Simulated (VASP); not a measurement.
# Sn31O64 (a cell with a defect) in VASP: a series of runs, part 2 of 2

VASP 6.6.1. Earlier steps stand in the parts before.

### Step 3. Single point, PBE

Contents of INCAR:

```
SYSTEM = Sn31O64
  PREC = Accurate
  ENCUT = 520
  EDIFF = 1E-6
  ISMEAR = -1
  SIGMA = 0.01
  LREAL = Auto
  LASPH = .True.
  NELM = 120
  ALGO = Normal
  ISIF = 2
  LWAVE = .False.
  LCHARG = .True.
  GGA = PE
  LELF = .True.
  LVHAR = .True.
  NBANDS = 462
  NELECT = 822.0
  GGA_COMPAT = .False.
```

Contents of KPOINTS:

```
regular mesh
0
Gamma
  1 1 1
  0 0 0
```

Contents of POSCAR:

```
Sn31O64
1.0
    0.0000000000      9.6549200600      6.4759066800
    9.6549200600      0.0000000000      6.4759066800
    9.6549200600      9.6549200600      0.0000000000
Sn O
31 64
Direct
    0.1259246473      0.1260723441      0.1241545853
    0.3778942557      0.3780842106      0.3752706545
   -0.0000061800      0.0001051622     -0.0001278450
    0.2505050086      0.2506123114      0.2493715279
    0.1259173548      0.1260850413      0.6237187846
    0.3779321328      0.3780310461      0.8685436459
   -0.0000007001      0.0001452359      0.4998591112
    0.2591155562      0.2592685352      0.7407654309
    0.1237370376      0.6259765145      0.1250836657
    0.3794258994      0.8720093668      0.3741909047
    0.0000036941      0.5001267371     -0.0001662019
    0.2504108836      0.7497488346      0.2514271399
    0.1282176546      0.6207409453      0.6254491759
    0.3741838308      0.8764117074      0.8746287875
    0.0000295036      0.5001538931      0.4998424756
    0.2504290317      0.7497062883      0.7482686209
    0.6258614059      0.1238729927      0.1250648530
    0.8718618799      0.3795979388      0.3741663549
    0.5000356049      0.0001329677     -0.0001497467
    0.7495539929      0.2505779299      0.2514698312
    0.6205808914      0.1283372508      0.6255096951
    0.8762775789      0.3743179593      0.8746446343
    0.4999810703      0.0001714427      0.4998696731
    0.7496005181      0.2506180335      0.7482156119
    0.6220829847      0.6222430067      0.1310709466
    0.8740456772      0.8742200961      0.3759792763
    0.4999908842      0.5001703782     -0.0001894389
    0.7407769000      0.7409682014      0.2590187420
    0.6220847511      0.6222563734      0.6243824310
    0.8740777749      0.8741913957      0.8756016523
    0.7495360061      0.7496770740      0.7502944338
    0.0285496249      0.2221937968      0.3745070525
    0.2775272677      0.4720377337      0.1251182204
    0.2220633236      0.0286702154      0.3746155680
    0.4719441928      0.2776930765      0.1251278662
   -0.0000195272      0.0001903140      0.1541761634
    0.2517158847      0.2519833131      0.4017454553
    0.0000363983      0.0001104538      0.3464601009
    0.2518291571      0.2518908873      0.0943919384
    0.0286581195      0.2210925455      0.8750449610
    0.2628402780      0.4691631671      0.6339767796
    0.2209697330      0.0287807776      0.8750509419
    0.4689859088      0.2629128406      0.6343200672
   -0.0000446343      0.0001698677      0.6532691003
    0.2489715538      0.2492490289      0.9061552552
    0.0000118419      0.0001126195      0.8455248326
    0.2491524427      0.2492049548      0.5954507181
    0.0282484832      0.7226649008      0.3735131032
    0.2775091416      0.9719206912      0.1242575200
    0.2197612956      0.5297220184      0.3759328131
    0.4704478528      0.7803958360      0.1252747388
    0.0085977145      0.4961279033      0.1495599906
    0.2436205990      0.7565443694      0.4030423419
    0.0085867265      0.4960655425      0.3455990129
    0.2505099495      0.7496337092      0.0969861436
    0.0282439590      0.7226501227      0.8753584474
    0.2774661906      0.9718936906      0.6261360087
    0.2197653304      0.5296855557      0.8744460079
    0.4704553656      0.7804295530      0.6238698007
   -0.0085187137      0.5041756400      0.6541214697
    0.2504455292      0.7497056960      0.9027274573
   -0.0085793807      0.5042018717      0.8501060790
    0.2437425000      0.7564582935      0.5966087354
    0.5295321125      0.2199096629      0.3758341614
    0.7802591548      0.4706064615      0.1251000761
    0.7225108681      0.0284253699      0.3735961876
    0.9717332900      0.2776318414      0.1244424354
    0.4958827019      0.0088480117      0.1495660394
    0.7562390772      0.2439028829      0.4030857987
    0.4960756729      0.0086085607      0.3455768679
    0.7496291698      0.2505256070      0.0969821900
    0.5295846603      0.2198878444      0.8744751264
    0.7802956419      0.4706198516      0.6237621769
    0.7225602492      0.0284346678      0.8753744726
    0.9717657990      0.2776376282      0.6261797981
    0.5039682599     -0.0082608388      0.6540912507
    0.7495567987      0.2506229939      0.9027219256
    0.5041515489     -0.0085761556      0.8501484265
    0.7564222702      0.2438481661      0.5965669746
    0.5308811890      0.7372587651      0.3657276847
    0.7790218708      0.9713988132      0.1246904278
    0.7371887033      0.5311104564      0.3657936036
    0.9713127985      0.7791491152      0.1247319056
    0.4998825777      0.5002596912      0.1489934317
    0.7508501488      0.7510964481      0.4042490059
    0.5001617524      0.4999920979      0.3410323694
    0.7509247468      0.7509883413      0.0936253841
    0.5280951852      0.7226336162      0.8745006847
    0.7779639864      0.9716182050      0.6251072888
    0.7224757194      0.5282354783      0.8745613254
    0.9714952464      0.7781006882      0.6251411736
    0.5000627089      0.5001422539      0.6585920423
    0.7482324791      0.7484084515      0.9052632413
    0.4999865437      0.5001206722      0.8506745616
    0.7482797193      0.7483408280      0.5979197230
```

Potentials or basis: VASP PAW PBE potentials, release 64 (Sn_d, O).

The run is started by

```
$ cat potpaw_PBE.64/Sn_d/POTCAR potpaw_PBE.64/O/POTCAR > POTCAR
$ mpirun -np 1 vasp_gam > vasp.out
```

Wall time 61 min (1 thread of Intel Xeon 8259CL, shared host); peak memory 1.6 GiB.

Results (log left out):

```yaml
Free_energy: -558.6528 eV
Largest_force: 0.101 eV/Å
```

Forces on the atoms (eV/Å):
```
Sn  -0.002 -0.005  0.000
Sn  -0.006 -0.001 -0.030
Sn   0.001  0.000  0.001
Sn   0.001 -0.001  0.018
Sn   0.010  0.012  0.005
Sn   0.004  0.004 -0.030
Sn   0.000  0.001  0.002
Sn   0.001 -0.005  0.003
Sn  -0.002  0.003 -0.012
Sn   0.011 -0.014 -0.016
Sn   0.003  0.003  0.002
Sn   0.001  0.006  0.004
Sn   0.014 -0.012  0.011
Sn  -0.002  0.002  0.010
Sn   0.002  0.001 -0.002
Sn  -0.005 -0.002 -0.002
Sn   0.004 -0.002 -0.011
Sn  -0.020  0.016 -0.018
Sn   0.001 -0.001  0.002
Sn   0.002  0.001  0.006
Sn  -0.015  0.018  0.015
Sn   0.001 -0.004  0.013
Sn  -0.003 -0.001  0.001
Sn  -0.003 -0.006 -0.005
Sn  -0.008 -0.006  0.029
Sn  -0.013 -0.012  0.003
Sn  -0.001  0.001 -0.003
Sn   0.003  0.005 -0.002
Sn   0.006  0.009  0.026
Sn   0.008  0.003  0.001
Sn  -0.002  0.002 -0.018
O    0.026 -0.025 -0.002
O    0.019 -0.018 -0.002
O   -0.025  0.024  0.000
O   -0.015  0.020 -0.004
O   -0.013 -0.013 -0.005
O   -0.008 -0.007  0.011
O    0.011  0.011 -0.003
O    0.011  0.011  0.012
O   -0.006  0.004  0.010
O   -0.008  0.004  0.020
O    0.005 -0.005  0.009
O    0.003 -0.010  0.022
O   -0.013 -0.011  0.003
O   -0.016 -0.015 -0.009
O    0.015  0.015  0.003
O    0.013  0.013 -0.013
O    0.016 -0.013  0.005
O    0.016 -0.015 -0.007
O   -0.022  0.010 -0.005
O   -0.019  0.013  0.002
O   -0.020 -0.007 -0.001
O    0.010 -0.015 -0.001
O    0.004  0.021  0.002
O    0.015  0.010  0.001
O    0.014 -0.015  0.007
O    0.012 -0.015 -0.004
O   -0.012  0.019 -0.004
O   -0.013  0.022  0.005
O   -0.004 -0.023  0.001
O   -0.011 -0.015 -0.001
O    0.018  0.004  0.001
O    0.018 -0.010  0.001
O    0.010 -0.021 -0.007
O    0.014 -0.017  0.002
O   -0.013  0.016  0.003
O   -0.018  0.016 -0.007
O   -0.006 -0.016 -0.001
O   -0.019  0.009 -0.002
O    0.025  0.004 -0.001
O    0.014  0.014 -0.001
O    0.018 -0.016 -0.004
O    0.024 -0.013  0.006
O   -0.018  0.016  0.002
O   -0.016  0.012 -0.004
O   -0.022 -0.003  0.000
O   -0.016 -0.013 -0.001
O    0.005  0.019  0.001
O   -0.009  0.018 -0.003
O   -0.006  0.007 -0.016
O    0.001  0.001 -0.008
O    0.007 -0.006 -0.020
O    0.004 -0.002 -0.010
O   -0.014 -0.010  0.001
O   -0.014 -0.016  0.014
O    0.074  0.069 -0.002
O    0.016  0.014  0.014
O    0.015 -0.017  0.005
O    0.027 -0.027  0.002
O   -0.015  0.016  0.003
O   -0.024  0.025  0.002
O   -0.070 -0.072 -0.001
O   -0.010 -0.013 -0.013
O    0.011  0.012  0.002
O    0.012  0.009 -0.012
```

Levels at points of the mesh, in eV from the Fermi level:
```tsv
k point	band 407	band 408	band 409	band 410	band 411	band 412	band 413	band 414	band 415	band 416
(0.00, 0.00, 0.00)	-0.39	-0.34	-0.32	-0.31	-0.18	0.18	3.11	3.11	3.18	3.18
```

Caveat: the k points lie up to 0.67 Å⁻¹ apart; the cell carries a net charge on a neutralising background, which shifts energy and pressure; the cell is charged against a uniform background, so pressure and absolute levels hang on convention; spin-orbit coupling is left out, which moves the levels of the heavy elements.
